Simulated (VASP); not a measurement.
# Ti2CO2 in VASP: single point with PBE+D3(BJ)

Aim: the single point of Ti2CO2 with PBE+D3(BJ).

Program: VASP 6.6.1. These are calculated values, not measurements. Logs are shortened: lines on timing, memory, paths and dates and some standing lists are left out, and cuts for length are marked.

## 1. The cell of the first run

The cell holds a slab with vacuum, 5 atoms: a = 3.051 Å, b = 3.051 Å, c = 22.600 Å, α = 90.00°, β = 90.00°, γ = 120.00°.

## 2. Single point, PBE+D3(BJ)

INCAR

```
  ALGO = Normal
  DIPOL = 0.5 0.5 0.569
  EDIFF = 1E-6
  ENCUT = 520
  GGA = PE
  GGA_COMPAT = False
  IDIPOL = 3
  ISIF = 2
  ISMEAR = 0
  IVDW = 12
  LASPH = True
  LCHARG = False
  LDIPOL = True
  LREAL = False
  LWAVE = False
  NBANDS = 28
  NELM = 120
  NELMDL = -8
  PREC = Accurate
  SIGMA = 0.04
```

KPOINTS

```
k-points
0
Gamma
  12 12 1
```

POSCAR

```
Ti2CO2
1.0
    3.0507228908      0.0000000000      0.0000000000
   -1.5253614454      2.6420035233      0.0000000000
    0.0000000000      0.0000000000     22.6000000000
O Ti C
2 2 1
Direct
    0.0000000000      0.0000000000      0.4716418763
    0.3333333333      0.6666666667      0.6657045641
    0.3333333333      0.6666666667      0.5115565498
    0.0000000000      0.0000000000      0.6260868787
    0.6666666667      0.3333333333      0.5686936911
```

Potentials or basis: VASP PAW PBE potentials, release 64 (O, Ti_sv, C).

Started as:

```bash
$ cat potpaw_PBE.64/O/POTCAR potpaw_PBE.64/Ti_sv/POTCAR potpaw_PBE.64/C/POTCAR > POTCAR
$ mpirun -np 1 vasp_std > vasp.out
```

OUTCAR:

```text
EDIFF = 1E-6
   ENCUT = 520
   GGA = PE
   ISIF = 2
   ISMEAR = 0
   IVDW = 12
   LASPH = True
   LREAL = False
   NELM = 120
   NELMDL = -8
   PREC = Accurate
 IVDW          = 12

 ion  position               nearest neighbor table
   1  0.000  0.000  0.472-   3 1.98   3 1.98   3 1.98
   2  0.333  0.667  0.666-   4 1.98   4 1.98   4 1.98
   3  0.333  0.667  0.512-   1 1.98   1 1.98   1 1.98   5 2.18   5 2.18   5 2.18
   4  0.000  0.000  0.626-   2 1.98   2 1.98   2 1.98   5 2.19   5 2.19   5 2.19
   5  0.667  0.333  0.569-   3 2.18   3 2.18   3 2.18   4 2.19   4 2.19   4 2.19

  LATTYP: Found a hexagonal cell.
 ALAT       =     3.0507228908
 C/A-ratio  =     7.4080802515

  Lattice vectors:

 A1 = (   3.0507228908,   0.0000000000,   0.0000000000)
 A2 = (  -1.5253614454,   2.6420035233,   0.0000000000)
 A3 = (   0.0000000000,   0.0000000000,  22.6000000000)

Analysis of symmetry for initial positions (statically):
=====================================================================
 Subroutine PRICEL returns:
 Original cell was already a primitive cell.

 Routine SETGRP: Setting up the symmetry group for a
 hexagonal supercell.

 Subroutine GETGRP returns: Found  6 space group operations
 (whereof  6 operations were pure point group operations)
 out of a pool of 24 trial point group operations.

The static configuration has the point symmetry C_3v.

Analysis of symmetry for dynamics (positions and initial velocities):
=====================================================================
 Subroutine PRICEL returns:
 Original cell was already a primitive cell.

 Routine SETGRP: Setting up the symmetry group for a
 hexagonal supercell.

 Subroutine GETGRP returns: Found  6 space group operations
 (whereof  6 operations were pure point group operations)
 out of a pool of 24 trial point group operations.

The dynamic configuration has the point symmetry C_3v.

 Subroutine INISYM returns: Found  6 space group operations
 (whereof  6 operations are pure point group operations),
 and found     1 'primitive' translations

----------------------------------------------------------------------------------------

                                     Primitive cell

  volume of cell :     182.1565

  direct lattice vectors                    reciprocal lattice vectors
     3.050722891  0.000000000  0.000000000     0.327791162  0.189250315  0.000000000
    -1.525361445  2.642003523  0.000000000     0.000000000  0.378500631  0.000000000
     0.000000000  0.000000000 22.600000000     0.000000000  0.000000000  0.044247788

  length of vectors
     3.050722891  3.050722891 22.600000000     0.378500631  0.378500631  0.044247788

  position of ions in fractional coordinates (direct lattice)
     0.000000000  0.000000000  0.471641876
     0.333333333  0.666666667  0.665704564
     0.333333333  0.666666667  0.511556550
     0.000000000  0.000000000  0.626086879
     0.666666667  0.333333333  0.568693691

  ion indices of the primitive-cell ions
   primitive index   ion index
                 1           1
                 2           2
                 3           3
                 4           4
                 5           5

----------------------------------------------------------------------------------------

 KPOINTS: k-points

Automatic generation of k-mesh.
 Grid dimensions read from file:
 generate k-points for:   12   12    1

 Generating k-lattice:

  Cartesian coordinates                     Fractional coordinates (reciprocal lattice)
     0.027315930  0.015770860  0.000000000     0.083333333  0.000000000  0.000000000
     0.000000000  0.031541719  0.000000000     0.000000000  0.083333333  0.000000000
     0.000000000  0.000000000  0.044247788     0.000000000  0.000000000  1.000000000

  Length of vectors
     0.031541719  0.031541719  0.044247788

  Shift w.r.t. Gamma in fractional coordinates (k-lattice)
     0.000000000  0.000000000  0.000000000

 Subroutine IBZKPT returns following result:
 ===========================================

 Found     19 irreducible k-points:

 Following reciprocal coordinates:
            Coordinates               Weight
  0.000000  0.000000  0.000000      1.000000
  0.083333 -0.000000  0.000000      6.000000
  0.166667 -0.000000  0.000000      6.000000
  0.250000 -0.000000  0.000000      6.000000
  0.333333 -0.000000  0.000000      6.000000
  0.416667 -0.000000  0.000000      6.000000
[... 11 lines left out ...]
  0.333333  0.250000  0.000000     12.000000
  0.333333  0.333333  0.000000      2.000000
   k-points           NKPTS =     19   k-points in BZ     NKDIM =     19   number of bands    NBANDS=     28
   number of dos      NEDOS =    301   number of ions     NIONS =      5
   total plane-waves  NPLWV =  96768
   dimension x,y,z NGX =    24 NGY =   24 NGZ =  168
   dimension x,y,z NGXF=    48 NGYF=   48 NGZF=  336
   ions per type =               2   2   1
   NGX,Y,Z   is equivalent  to a cutoff of  13.08, 13.08, 12.36 a.u.
   NGXF,Y,Z  is equivalent  to a cutoff of  26.16, 26.16, 24.72 a.u.
 SYSTEM =  unknown system
   PREC   = accura    normal or accurate (medium, high low for compatibility)
   ISTART =      0    job   : 0-new  1-cont  2-samecut
   ICHARG =      2    charge: 1-file 2-atom 10-const
   ISPIN  =      1    spin polarized calculation?
   LNONCOLLINEAR =      F non collinear calculations
   LSORBIT =      F    spin-orbit coupling
   LASPH  =      T    aspherical Exc in radial PAW
   ENCUT  =  520.0 eV  38.22 Ry    6.18 a.u.   5.67  5.67 42.02*2*pi/ulx,y,z
   NELM   =    120;   NELMIN=  2; NELMDL= -8     # of ELM steps
   EDIFF  = 0.1E-05   stopping-criterion for ELM
   LREAL  =      F    real-space projection
   EDIFFG = 0.1E-04   stopping-criterion for IOM
   NSW    =      0    number of steps for IOM
   IBRION =     -1    ionic relax: 0-MD 1-quasi-New 2-CG
   NFREE  =      0    steps in history (QN), initial steepest desc. (CG)
   ISIF   =      2    stress and relaxation
   ISYM   =      2    0-nonsym 1-usesym 2-fastsym
   POTIM  = 0.5000    time-step for ionic-motion
   TEBEG  =    0.0;   TEEND  =   0.0 temperature during run
   PSTRESS=    0.0 pullay stress
   NELECT =      40.0000    total number of electrons
   NUPDOWN=      -1.0000    fix difference up-down
   EMIN   =  10.00;   EMAX   =-10.00  energy-range for DOS
   EFERMI =   0.00;   METHOD = LEGACY
   ISMEAR =     0;   SIGMA  =   0.04  broadening in eV -4-tet -1-fermi 0-gaus
   EFERMI_NEDOS =   21; number of points for ismear=-14 and -15
   IALGO  =     38    algorithm
   IMIX   =      4    mixing-type and parameters
     AMIX     =   0.40;   BMIX     =  1.00
     AMIX_MAG =   1.60;   BMIX_MAG =  1.00
  volume/ion in A,a.u.               =      36.43       245.85
  Fermi-wavevector in a.u.,A,eV,Ry     =   0.987673  1.866432 13.272463  0.975498
  Thomas-Fermi vector in A             =   2.119144
   LORBIT       =      0    0 simple, 1 ext, 2 COOP (PROOUT), +10 PAW based schemes
   GGA     = PE    functional components
   LHFCALC =     F    Hartree Fock is set to
   AEXX    =    0.0000 exact exchange contribution
   IVDW    =    12    specifies the selected vdW correction
   LEPSILON=     F    determine dielectric tensor
   LRPA    =     F    only Hartree local field effects (RPA)
 non-spin polarized calculation
 Gauss-broadening in eV      SIGMA  =   0.04
  energy-cutoff  :      520.00
  volume of cell :      182.16
 maximum number of plane-waves:      4945
 NGX is ok and might be reduce to    24
   NGX = 11   NGY = 11   NGZ = 85

 dipolmoment           0.000000      0.000000      0.000171 electrons x Angstroem

 number of electron      40.0000006 magnetization

 dipolmoment           0.000000      0.000000     -0.002900 electrons x Angstroem

 Free energy of the ion-electron system (eV)
  ---------------------------------------------------
  ext. energy  EPLUGINS =         0.00000000
  ---------------------------------------------------
  free energy    TOTEN  =       -45.03278530 eV

  energy without entropy =      -45.03278530  energy(sigma->0) =      -45.03278530

 E-fermi :  -1.7793     XC(G=0):  -3.8828

 val. band max:       -2.0180577868   @ k =   0.0000   0.0000   0.0000
 cond. band min:      -1.6073915389   @ k =   0.5000  -0.0000   0.0000
 fundamental gap:      0.4106662479
 Fermi energy:        -1.7793422339

 k-point     1 :       0.0000    0.0000    0.0000
  band No.  band energies     occupation
      1     -59.7176      2.00000
      2     -59.6855      2.00000
      3     -36.0623      2.00000
      4     -35.8674      2.00000
      5     -35.7663      2.00000
      6     -35.7663      2.00000
[... 20 lines left out ...]
     27       1.4732      0.00000
     28       1.4732      0.00000

 k-point     2 :       0.0833   -0.0000    0.0000
  band No.  band energies     occupation
      1     -59.7137      2.00000
      2     -59.6823      2.00000
      3     -36.0533      2.00000
      4     -35.8732      2.00000
      5     -35.7904      2.00000
      6     -35.7735      2.00000
[... 20 lines left out ...]
     27       1.4118      0.00000
     28       1.4953      0.00000

 k-point     3 :       0.1667   -0.0000    0.0000
  band No.  band energies     occupation
      1     -59.7030      2.00000
      2     -59.6734      2.00000
      3     -36.0284      2.00000
      4     -35.9179      2.00000
      5     -35.8604      2.00000
      6     -35.8151      2.00000
[... 20 lines left out ...]
     27       1.4574      0.00000
     28       1.5174      0.00000

 k-point     4 :       0.2500   -0.0000    0.0000
  band No.  band energies     occupation
      1     -59.6881      2.00000
      2     -59.6614      2.00000
      3     -36.0191      2.00000
      4     -35.9958      2.00000
      5     -35.9650      2.00000
      6     -35.8220      2.00000
[... 423 lines left out ...]
     27       1.5456      0.00000
     28       2.6759      0.00000

 k-point    18 :       0.3333    0.2500    0.0000
  band No.  band energies     occupation
      1     -59.6520      2.00000
      2     -59.6338      2.00000
      3     -36.1503      2.00000
      4     -36.1229      2.00000
      5     -36.0000      2.00000
      6     -35.9481      2.00000
[... 20 lines left out ...]
     27       1.6776      0.00000
     28       2.4536      0.00000

 k-point    19 :       0.3333    0.3333    0.0000
  band No.  band energies     occupation
      1     -59.6498      2.00000
      2     -59.6323      2.00000
      3     -36.1217      2.00000
      4     -36.1020      2.00000
      5     -36.0497      2.00000
      6     -35.9840      2.00000
[... 20 lines left out ...]
     27       2.0607      0.00000
     28       2.0868      0.00000

------------------------ aborting loop because EDIFF is reached ----------------------------------------

 vacuum level on the upper side and lower side of the slab       (xc-potential included)        -0.247        -0.183

 Edisp (eV)   -1.14409

 E8    (eV) :    -0.4972

  FORCE on cell =-STRESS in cart. coord.  units (eV):
  Direction    XX          YY          ZZ          XY          YZ          ZX
  --------------------------------------------------------------------------------------
  -------------------------------------------------------------------------------------
  Total      -2.14297    -2.14297     0.09734    -0.00000     0.00000     0.00000
  in kB     -18.84871   -18.84871     0.85612    -0.00000     0.00000     0.00000
  external pressure =      -12.28 kB  Pullay stress =        0.00 kB

 VOLUME and BASIS-vectors are now :
 -----------------------------------------------------------------------------
  energy-cutoff  :      520.00
  volume of cell :      182.16
      direct lattice vectors                 reciprocal lattice vectors
     3.050722891  0.000000000  0.000000000     0.327791162  0.189250315  0.000000000
    -1.525361445  2.642003523  0.000000000     0.000000000  0.378500631  0.000000000
     0.000000000  0.000000000 22.600000000     0.000000000  0.000000000  0.044247788

 POSITION                                       TOTAL-FORCE (eV/Angst)
 -----------------------------------------------------------------------------------
      0.00000      0.00000     10.65911        -0.000000      0.000000      0.049281
     -0.00000      1.76134     15.04492        -0.000000      0.000000      0.036828
     -0.00000      1.76134     11.56118         0.000000      0.000000     -0.139138
      0.00000      0.00000     14.14956        -0.000000      0.000000      0.004003
      1.52536      0.88067     12.85248        -0.000000      0.000000      0.049025
 -----------------------------------------------------------------------------------
    total drift:                                0.000001     -0.000000     -0.000621

  FREE ENERGIE OF THE ION-ELECTRON SYSTEM (eV)
  ---------------------------------------------------
  free  energy   TOTEN  =       -46.1768783055 eV

  energy  without entropy=      -46.1768783055  energy(sigma->0) =      -46.17687831

 vacuum level on the upper side and lower side of the slab         3.652         3.716
```

It took 2.7 min on 1 thread of Intel Xeon (Emerald Rapids), shared host; peak memory 0.34 GiB.

Results:

| Quantity | Value |
| --- | --- |
| Free energy | -46.1769 eV |
| Largest force | 0.139 eV/Å |
| Band gap on the k mesh | 0.41 eV (least direct gap 0.64 eV) |
| Dispersion energy per atom | -0.229 eV |

Forces in eV/Å, atoms in the order of the input:
```
O    0.000  0.000  0.049
O    0.000  0.000  0.037
Ti   0.000  0.000 -0.139
Ti   0.000  0.000  0.004
C    0.000  0.000  0.049
```

Levels at points of the mesh, in eV from the valence-band top:
```
           k point  band 18  band 19  band 20  band 21  band 22  band 23
(0.00, 0.00, 0.00)    -1.00     0.00     0.00     0.64     0.64     1.49
(0.50, 0.00, 0.00)    -3.34    -1.74    -1.55     0.41     1.65     2.14
```
